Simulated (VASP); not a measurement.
# Pt (P6_3/mmc) in VASP: further runs, part 2 of 2

VASP 6.6.1. Earlier steps stand in the parts before.

## Step 3: Single point, r2SCAN (strain -0.030 along x and y, -0.030 along z)

Input file POSCAR:

```
Pt
1.0
    2.6509802351      0.0000000000      0.0000000000
   -1.3254901176      2.2958162285      0.0000000000
    0.0000000000      0.0000000000      4.6223926652
Pt
2
Direct
    0.6666666667      0.3333333333      0.7500000000
    0.3333333333      0.6666666667      0.2500000000
```

Input file INCAR.step1:

```
SYSTEM = Pt
ALGO     = Normal         ! electronic algorithm
EDIFF    = 1E-4           ! SCF threshold, eV
ENCUT    = 520            ! plane-wave cutoff, eV
GGA      = PE             ! functional
ISMEAR   = 0              ! smearing method
LASPH    = .TRUE.         ! aspherical terms in the spheres
LCHARG   = .FALSE.        ! write CHGCAR
LREAL    = .FALSE.        ! projectors in reciprocal space
LWAVE    = .TRUE.         ! write WAVECAR
NBANDS   = 17             ! bands
NELM     = 80             ! most SCF steps
PREC     = Accurate       ! precision mode
SIGMA    = 0.15           ! smearing width, eV
```

Input file INCAR.step2:

```
SYSTEM = Pt
ALGO     = Normal         ! electronic algorithm
EDIFF    = 1E-6           ! SCF threshold, eV
ENCUT    = 520            ! plane-wave cutoff, eV
ISIF     = 2              ! what is computed and relaxed
ISMEAR   = 0              ! smearing method
ISTART   = 1            
LASPH    = .TRUE.         ! aspherical terms in the spheres
LCHARG   = .FALSE.        ! write CHGCAR
LMIXTAU  = .TRUE.       
LREAL    = .FALSE.        ! projectors in reciprocal space
LWAVE    = .FALSE.        ! write WAVECAR
METAGGA  = R2SCAN         ! meta-GGA
NBANDS   = 17             ! bands
NELM     = 80             ! most SCF steps
PREC     = Accurate       ! precision mode
SIGMA    = 0.15           ! smearing width, eV
```

Input file KPOINTS:

```
k-points
0
G
  24 24 12
  0 0 0
```

Potentials or basis: VASP PAW PBE potentials, release 64 (Pt).

The run is started by

```bash
> cat potpaw_PBE.64/Pt/POTCAR > POTCAR
> cp INCAR.step1 INCAR
> mpirun -np 1 vasp_std > vasp.out
> cp INCAR.step2 INCAR
> mpirun -np 1 vasp_std > vasp.out
```

OUTCAR:

```text
SYSTEM = Pt
   EDIFF = 1E-6
   ENCUT = 520
   ISIF = 2
   ISMEAR = 0
   ISTART = 1
   LASPH = .TRUE.
   LREAL = .FALSE.
   METAGGA = R2SCAN
   NELM = 80
   PREC = Accurate

 ion  position               nearest neighbor table
   1  0.667  0.333  0.750-   2 2.77   2 2.77   2 2.77   2 2.77   2 2.77   2 2.77
   2  0.333  0.667  0.250-   1 2.77   1 2.77   1 2.77   1 2.77   1 2.77   1 2.77

  LATTYP: Found a hexagonal cell.
 ALAT       =     2.6509802351
 C/A-ratio  =     1.7436541412

  Lattice vectors:

 A1 = (   2.6509802351,   0.0000000000,   0.0000000000)
 A2 = (  -1.3254901176,   2.2958162285,   0.0000000000)
 A3 = (   0.0000000000,   0.0000000000,   4.6223926652)

Analysis of symmetry for initial positions (statically):
=====================================================================
 Subroutine PRICEL returns:
 Original cell was already a primitive cell.

 Routine SETGRP: Setting up the symmetry group for a
 hexagonal supercell.

 Subroutine GETGRP returns: Found 24 space group operations
 (whereof 12 operations were pure point group operations)
 out of a pool of 24 trial point group operations.

The static configuration has the point symmetry D_3d.
 The point group associated with its full space group is D_6h.

Analysis of symmetry for dynamics (positions and initial velocities):
=====================================================================
 Subroutine PRICEL returns:
 Original cell was already a primitive cell.

 Routine SETGRP: Setting up the symmetry group for a
 hexagonal supercell.

 Subroutine GETGRP returns: Found 24 space group operations
 (whereof 12 operations were pure point group operations)
 out of a pool of 24 trial point group operations.

The dynamic configuration has the point symmetry D_3d.
 The point group associated with its full space group is D_6h.

 Subroutine INISYM returns: Found 24 space group operations
 (whereof 12 operations are pure point group operations),
 and found     1 'primitive' translations

----------------------------------------------------------------------------------------

                                     Primitive cell

  volume of cell :      28.1326

  direct lattice vectors                    reciprocal lattice vectors
     2.650980235  0.000000000  0.000000000     0.377218957  0.217787467  0.000000000
    -1.325490118  2.295816229  0.000000000     0.000000000  0.435574933  0.000000000
     0.000000000  0.000000000  4.622392665     0.000000000  0.000000000  0.216338176

  length of vectors
     2.650980235  2.650980235  4.622392665     0.435574933  0.435574933  0.216338176

  position of ions in fractional coordinates (direct lattice)
     0.666666667  0.333333333  0.750000000
     0.333333333  0.666666667  0.250000000

  ion indices of the primitive-cell ions
   primitive index   ion index
                 1           1
                 2           2

----------------------------------------------------------------------------------------

 KPOINTS: k-points

Automatic generation of k-mesh.
 Grid dimensions read from file:
 generate k-points for:   24   24   12

 Generating k-lattice:

  Cartesian coordinates                     Fractional coordinates (reciprocal lattice)
     0.015717457  0.009074478  0.000000000     0.041666667  0.000000000  0.000000000
     0.000000000  0.018148956  0.000000000     0.000000000  0.041666667  0.000000000
     0.000000000  0.000000000  0.018028181     0.000000000  0.000000000  0.083333333

  Length of vectors
     0.018148956  0.018148956  0.018028181

  Shift w.r.t. Gamma in fractional coordinates (k-lattice)
     0.000000000  0.000000000  0.000000000

 Subroutine IBZKPT returns following result:
 ===========================================

 Found    427 irreducible k-points:

 Following reciprocal coordinates:
            Coordinates               Weight
  0.000000  0.000000  0.000000      1.000000
  0.041667 -0.000000  0.000000      6.000000
  0.083333  0.000000  0.000000      6.000000
  0.125000 -0.000000  0.000000      6.000000
  0.166667 -0.000000  0.000000      6.000000
  0.208333  0.000000  0.000000      6.000000
[... 16 lines left out ...]
  0.416667  0.041667  0.000000     12.000000
  0.458333  0.041667  0.000000     12.000000
 [... further k-points ...]
   k-points           NKPTS =    427   k-points in BZ     NKDIM =    427   number of bands    NBANDS=     17
   number of dos      NEDOS =    301   number of ions     NIONS =      2
   total plane-waves  NPLWV =  14400
   dimension x,y,z NGX =    20 NGY =   20 NGZ =   36
   dimension x,y,z NGXF=    40 NGYF=   40 NGZF=   72
   ions per type =               2
   NGX,Y,Z   is equivalent  to a cutoff of  12.54, 12.54, 12.95 a.u.
   NGXF,Y,Z  is equivalent  to a cutoff of  25.08, 25.08, 25.90 a.u.
 SYSTEM =  Pt
   PREC   = accura    normal or accurate (medium, high low for compatibility)
   ISTART =      1    job   : 0-new  1-cont  2-samecut
   ICHARG =      0    charge: 1-file 2-atom 10-const
   ISPIN  =      1    spin polarized calculation?
   LNONCOLLINEAR =      F non collinear calculations
   LSORBIT =      F    spin-orbit coupling
   LASPH  =      T    aspherical Exc in radial PAW
   ENCUT  =  520.0 eV  38.22 Ry    6.18 a.u.   4.93  4.93  8.59*2*pi/ulx,y,z
   NELM   =     80;   NELMIN=  2; NELMDL=  0     # of ELM steps
   EDIFF  = 0.1E-05   stopping-criterion for ELM
   LREAL  =      F    real-space projection
   EDIFFG = 0.1E-04   stopping-criterion for IOM
   NSW    =      0    number of steps for IOM
   IBRION =     -1    ionic relax: 0-MD 1-quasi-New 2-CG
   NFREE  =      0    steps in history (QN), initial steepest desc. (CG)
   ISIF   =      2    stress and relaxation
   ISYM   =      2    0-nonsym 1-usesym 2-fastsym
   POTIM  = 0.5000    time-step for ionic-motion
   TEBEG  =    0.0;   TEEND  =   0.0 temperature during run
   PSTRESS=    0.0 pullay stress
   NELECT =      20.0000    total number of electrons
   NUPDOWN=      -1.0000    fix difference up-down
   EMIN   =  10.00;   EMAX   =-10.00  energy-range for DOS
   EFERMI =   0.00;   METHOD = LEGACY
   ISMEAR =     0;   SIGMA  =   0.15  broadening in eV -4-tet -1-fermi 0-gaus
   EFERMI_NEDOS =   21; number of points for ismear=-14 and -15
   IALGO  =     38    algorithm
   IMIX   =      4    mixing-type and parameters
     AMIX     =   0.40;   BMIX     =  1.00
     AMIX_MAG =   1.60;   BMIX_MAG =  1.00
  volume/ion in A,a.u.               =      14.07        94.92
  Fermi-wavevector in a.u.,A,eV,Ry     =   1.461105  2.761088 29.046085  2.134827
  Thomas-Fermi vector in A             =   2.577476
   LORBIT       =      0    0 simple, 1 ext, 2 COOP (PROOUT), +10 PAW based schemes
   METAGGA = R2SCAN    functional components
   LHFCALC =     F    Hartree Fock is set to
   AEXX    =    0.0000 exact exchange contribution
   IVDW    =     0    specifies the selected vdW correction
   LEPSILON=     F    determine dielectric tensor
   LRPA    =     F    only Hartree local field effects (RPA)
 non-spin polarized calculation
 Gauss-broadening in eV      SIGMA  =   0.15
  energy-cutoff  :      520.00
  volume of cell :       28.13
 maximum number of plane-waves:       786
 NGX is ok and might be reduce to    20

 number of electron      19.9999998 magnetization

 Free energy of the ion-electron system (eV)
  ---------------------------------------------------
  ext. energy  EPLUGINS =         0.00000000
  ---------------------------------------------------
  free energy    TOTEN  =      -102.63894308 eV

  energy without entropy =     -102.60730167  energy(sigma->0) =     -102.62312238

 E-fermi :  12.3722     XC(G=0): -15.1219

 val. band max:       12.3699266396   @ k =   0.2500   0.2500   0.0000
 cond. band min:      12.3733394486   @ k =   0.2500   0.1667   0.5000
 fundamental gap:      0.0034128089
 Fermi energy:        12.3721541524

 k-point     1 :       0.0000    0.0000    0.0000
  band No.  band energies     occupation
      1       1.0752      2.00000
      2       3.8166      2.00000
      3       7.4462      2.00000
      4       8.1098      2.00000
      5       8.1098      2.00000
      6       8.5600      2.00000
[... 9 lines left out ...]
     16      30.5575      0.00000
     17      35.8586      0.00000
[... 441 lines left out ...]
 k-point    24 :       0.4583    0.0417    0.0000
  band No.  band energies     occupation
      1       4.5037      2.00000
      2       4.7092      2.00000
      3       5.3328      2.00000
      4       8.1068      2.00000
      5       8.4369      2.00000
      6       8.7120      2.00000
[... 9 lines left out ...]
     16      25.6289      0.00000
     17      26.8844      0.00000

 [... further k-points ...]

------------------------ aborting loop because EDIFF is reached ----------------------------------------

  FORCE on cell =-STRESS in cart. coord.  units (eV):
  Direction    XX          YY          ZZ          XY          YZ          ZX
  --------------------------------------------------------------------------------------
  -------------------------------------------------------------------------------------
  Total        6.0812471      6.0812471      4.9865119     -0.0000000     -0.0000000     -0.0000000
  in kB      346.3321306    346.3321306    283.9860428     -0.0000000     -0.0000000     -0.0000000
  external PRESSURE =     325.5501013 kB  Pullay stress =       0.0000000 kB

 VOLUME and BASIS-vectors are now :
 -----------------------------------------------------------------------------
  energy-cutoff  :      520.00
  volume of cell :       28.13
      direct lattice vectors                 reciprocal lattice vectors
     2.650980235  0.000000000  0.000000000     0.377218957  0.217787467  0.000000000
    -1.325490118  2.295816229  0.000000000     0.000000000  0.435574933  0.000000000
     0.000000000  0.000000000  4.622392665     0.000000000  0.000000000  0.216338176

 POSITION                                       TOTAL-FORCE (eV/Angst)
 -----------------------------------------------------------------------------------
      1.32549      0.76527      3.46679         0.000000      0.000000      0.000000
     -0.00000      1.53054      1.15560        -0.000000      0.000000      0.000000
 -----------------------------------------------------------------------------------
    total drift:                               -0.000000      0.000000     -0.000000

  FREE ENERGIE OF THE ION-ELECTRON SYSTEM (eV)
  ---------------------------------------------------
  free  energy   TOTEN  =      -102.6389430800 eV

  energy  without entropy=     -102.6073016707  energy(sigma->0) =     -102.62312238
```

Wall time 16 min (1 thread of Intel Xeon 8259CL, shared host); peak memory 0.29 GiB.

What came out:

```
Free energy            : -102.6389 eV
Pressure               : 32.6 GPa
Band gap on the k mesh : zero (bands 10 and 11 overlap by 1.70 eV)
```

Stress tensor (GPa, compression positive):
```
34.63  0.00  0.00
 0.00 34.63  0.00
 0.00  0.00 28.40
```

Caveat: the cell differs from its parent crystal (strain -0.030 along x and y, -0.030 along z); the stress differs along the axes, from 28 to 35 GPa; the PAW data sets were made with another functional, which shifts forces and pressure a little; spin-orbit coupling is left out, which moves the levels of the heavy elements.

## Step 4: Single point, r2SCAN (strain -0.030 along x and y, -0.015 along z)

Edit POSCAR of step 3 so:

```diff
@@ -4,3 +4,3 @@
    -1.3254901176      2.2958162285      0.0000000000
-    0.0000000000      0.0000000000      4.6223926652
+    0.0000000000      0.0000000000      4.6938729642
 Pt
```

Input file INCAR.step1:

```
ALGO     = Normal         # electronic algorithm
EDIFF    = 1E-4           # SCF threshold, eV
ENCUT    = 520            # plane-wave cutoff, eV
GGA      = PE             # functional
ISMEAR   = 0              # smearing method
LASPH    = T              # aspherical terms in the spheres
LCHARG   = F              # write CHGCAR
LREAL    = F              # projectors in reciprocal space
LWAVE    = T              # write WAVECAR
NBANDS   = 17             # bands
NELM     = 80             # most SCF steps
PREC     = Accurate       # precision mode
SIGMA    = 0.15           # smearing width, eV
```

Input file INCAR.step2:

```
ALGO     = Normal         # electronic algorithm
EDIFF    = 1E-6           # SCF threshold, eV
ENCUT    = 520            # plane-wave cutoff, eV
ISIF     = 2              # what is computed and relaxed
ISMEAR   = 0              # smearing method
ISTART   = 1            
LASPH    = T              # aspherical terms in the spheres
LCHARG   = T              # write CHGCAR
LELF     = T              # ELF
LMIXTAU  = T            
LREAL    = F              # projectors in reciprocal space
LVHAR    = T            
LWAVE    = F              # write WAVECAR
METAGGA  = R2SCAN         # meta-GGA
NBANDS   = 17             # bands
NELM     = 80             # most SCF steps
PREC     = Accurate       # precision mode
SIGMA    = 0.15           # smearing width, eV
```

Input file KPOINTS:

```
k-points
0
Gamma
  24 24 12
```

The run is started by

```bash
> cat potpaw_PBE.64/Pt/POTCAR > POTCAR
> cp INCAR.step1 INCAR
> mpirun -np 1 vasp_std > vasp.out
> cp INCAR.step2 INCAR
> mpirun -np 1 vasp_std > vasp.out
```

Run time: 15 min. Hardware: 1 thread of Intel Xeon 8259CL, shared host; peak memory 0.29 GiB.

Results (log left out):

```yaml
Free_energy: -102.7044 eV
Pressure: 26.9 GPa
Band_gap_on_the_k_mesh: zero (bands 10 and 11 overlap by 1.69 eV)
```

Stress tensor (GPa, compression positive):
```
30.42  0.00  0.00
 0.00 30.42  0.00
 0.00  0.00 19.82
```

Levels at points of the mesh, in eV from the Fermi level:
```
           k point  band 8  band 9  band 10  band 11  band 12  band 13
(0.00, 0.00, 0.00)   -2.08   -2.08    -1.16    -0.29    -0.29     5.38
(0.50, 0.00, 0.00)   -0.10    0.51     0.73     2.70     4.42     8.27
(0.00, 0.00, 0.50)   -4.14   -0.96    -0.96    -0.96    -0.96    12.84
(0.50, 0.00, 0.50)   -1.06    0.63     0.63     1.84     1.84     7.77
```

Caveat: the cell differs from its parent crystal (strain -0.030 along x and y, -0.015 along z); the stress differs along the axes, from 20 to 30 GPa; the PAW data sets were made with another functional, which shifts forces and pressure a little; spin-orbit coupling is left out, which moves the levels of the heavy elements.

## Step 5: Single point, r2SCAN (strain -0.030 along x and y, +0.000 along z)

Edit POSCAR of step 4 so:

```diff
@@ -4,3 +4,3 @@
    -1.3254901176      2.2958162285      0.0000000000
-    0.0000000000      0.0000000000      4.6938729642
+    0.0000000000      0.0000000000      4.7653532631
 Pt
```

Input file INCAR.step1:

```
SYSTEM = Pt
  ALGO = Normal
  EDIFF = 1E-4
  ENCUT = 520
  GGA = PE
  ISMEAR = 0
  LASPH = .TRUE.
  LCHARG = .FALSE.
  LREAL = .FALSE.
  LWAVE = .TRUE.
  NBANDS = 17
  NELM = 60
  PREC = Accurate
  SIGMA = 0.15
```

Input file INCAR.step2:

```
SYSTEM = Pt
  ALGO = Normal
  EDIFF = 1E-6
  ENCUT = 520
  ISIF = 2
  ISMEAR = 0
  ISTART = 1
  LASPH = .TRUE.
  LCHARG = .TRUE.
  LELF = .TRUE.
  LMIXTAU = .TRUE.
  LREAL = .FALSE.
  LVHAR = .TRUE.
  LWAVE = .FALSE.
  METAGGA = R2SCAN
  NBANDS = 17
  NELM = 60
  PREC = Accurate
  SIGMA = 0.15
```

Input file KPOINTS:

```
k-points
0
G
  24 24 12
  0 0 0
```

The run is started by

```bash
> cat potpaw_PBE.64/Pt/POTCAR > POTCAR
> cp INCAR.step1 INCAR
> mpirun -np 1 vasp_std > vasp.out
> cp INCAR.step2 INCAR
> mpirun -np 1 vasp_std > vasp.out
```

It took 15 min on 1 thread of Intel Xeon 8259CL, shared host; peak memory 0.29 GiB.

It converged, with:

```yaml
Free_energy: -102.7479 eV
Pressure: 21.9 GPa
Band_gap_on_the_k_mesh: zero (bands 10 and 11 overlap by 1.69 eV)
```

Stress tensor (GPa, compression positive):
```
26.68  0.00  0.00
 0.00 26.68  0.00
 0.00  0.00 12.31
```

Levels at points of the mesh, in eV from the Fermi level:
| k point | band 6 | band 7 | band 8 | band 9 | band 10 | band 11 | band 12 | band 13 | band 14 | band 15 |
| --- | --- | --- | --- | --- | --- | --- | --- | --- | --- | --- |
| (0.00, 0.00, 0.00) | -3.71 | -3.71 | -1.92 | -1.92 | -1.19 | -0.27 | -0.27 | 5.05 | 15.93 | 16.09 |
| (0.50, 0.00, 0.00) | -3.48 | -2.84 | -0.15 | 0.58 | 0.78 | 2.69 | 4.40 | 8.19 | 9.45 | 10.86 |
| (0.00, 0.00, 0.50) | -4.04 | -4.04 | -4.04 | -0.91 | -0.91 | -0.91 | -0.91 | 12.39 | 12.39 | 16.53 |
| (0.50, 0.00, 0.50) | -2.06 | -1.02 | -1.02 | 0.69 | 0.69 | 1.85 | 1.85 | 7.73 | 7.73 | 14.87 |

Caveat: the cell differs from its parent crystal (strain -0.030 along x and y, +0.000 along z); the stress differs along the axes, from 12 to 27 GPa; the PAW data sets were made with another functional, which shifts forces and pressure a little; spin-orbit coupling is left out, which moves the levels of the heavy elements.

## Step 6: Summary

| cell | gap on the mesh (eV) | pressure (GPa) |
| --- | --- | --- |
| a = 2.692, b = 2.692, c = 4.765 Å, angles 90.0, 90.0, 120.0°, 2 atoms | none | 10.3 |
| a = 2.651, b = 2.651, c = 4.622 Å, angles 90.0, 90.0, 120.0°, 2 atoms | none | 32.6 |
| a = 2.651, b = 2.651, c = 4.694 Å, angles 90.0, 90.0, 120.0°, 2 atoms | none | 26.9 |
| a = 2.651, b = 2.651, c = 4.765 Å, angles 90.0, 90.0, 120.0°, 2 atoms | none | 21.9 |

Alike in all rows: task single point; level r2SCAN; potentials or basis VASP PAW PBE potentials, release 64 (Pt); no spin polarisation; k mesh 24 × 24 × 12; cutoff (eV) 520; smearing gaussian 0.15 eV.

Caveats: the PAW data sets were made with another functional, which shifts forces and pressure a little; spin-orbit coupling is left out, which moves the levels of the heavy elements; the stress differs along the axes, from 6 to 13 GPa (at least some runs); the stress differs along the axes, from 28 to 35 GPa (at least some runs); the stress differs along the axes, from 20 to 30 GPa (at least some runs); the stress differs along the axes, from 12 to 27 GPa (at least some runs).

Total energies depend on the potentials used, so only differences within one code and one set of settings carry meaning.
